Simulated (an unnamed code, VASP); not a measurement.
**ZrO2 in VASP and in the unnamed code**

```
CELL_PARAMETERS angstrom
2.54458 2.54458 0.00000
-2.54458 2.54458 0.00000
0.10796 0.10796 5.08916
ATOMIC_POSITIONS crystal
Zr 0.00000 0.00000 0.00000
Zr 0.50000 0.50000 0.50000
O 0.99712 0.50000 0.75019
O 0.50288 0.00000 0.74981
O 0.49712 0.00000 0.25019
O 0.00288 0.50000 0.24981
```

Change from the starting cell: shear of c along a, cell held, atoms relaxed: +3.0 %.

Alike in both runs: functional r2SCAN; k mesh 6 × 6 × 6; occupations gaussian, width 0.02 eV; no spin polarisation.

The unnamed code relaxed the structure, and its values are those at the end. VASP's run is a single point on that final structure, the one shown.

```csv
,VASP,unnamed code
version,VASP 6.6.1,unnamed code
potentials or method,"VASP PAW PBE potentials, release 64 (Zr_sv, O)","scalar-relativistic, plane waves, PAW"
plane-wave cutoff (eV),660,500
valence electrons in the cell,48,48
```

|  | VASP | unnamed code | unnamed code less VASP |
| --- | --- | --- | --- |
| gap on the k mesh at the Fermi level (eV) | 3.88 | 3.89 | +0.012 |
| least direct gap on the mesh (eV) | 3.88 | 3.89 | +0.012 |
| pressure (GPa) | 0.2 | 0.1 | -0.08 |

VASP's potentials were made for PBE, not for r2SCAN. The unnamed code's warnings: stress scf threshold loose.

How long it took:

|  | VASP | unnamed code |
| --- | --- | --- |
| wall time | not given | 114 s |
| run on | 1 core | 1 thread |
| processor | virtual AMD Turin | Intel Xeon at 2.5 GHz (Skylake/Cascade Lake) |
| launch command | `mpirun -np 1 vasp_std > vasp.out` | `dft run input.yaml --threads 1 --pin off --max-ram 2560MiB --backend cpu --events-out ev --progress --plain --runs-dir out` |

Each run was timed once on a host shared with other jobs, which can slow it. The unnamed code's time covers its whole relaxation, of 3 steps. The unnamed code was a development build.
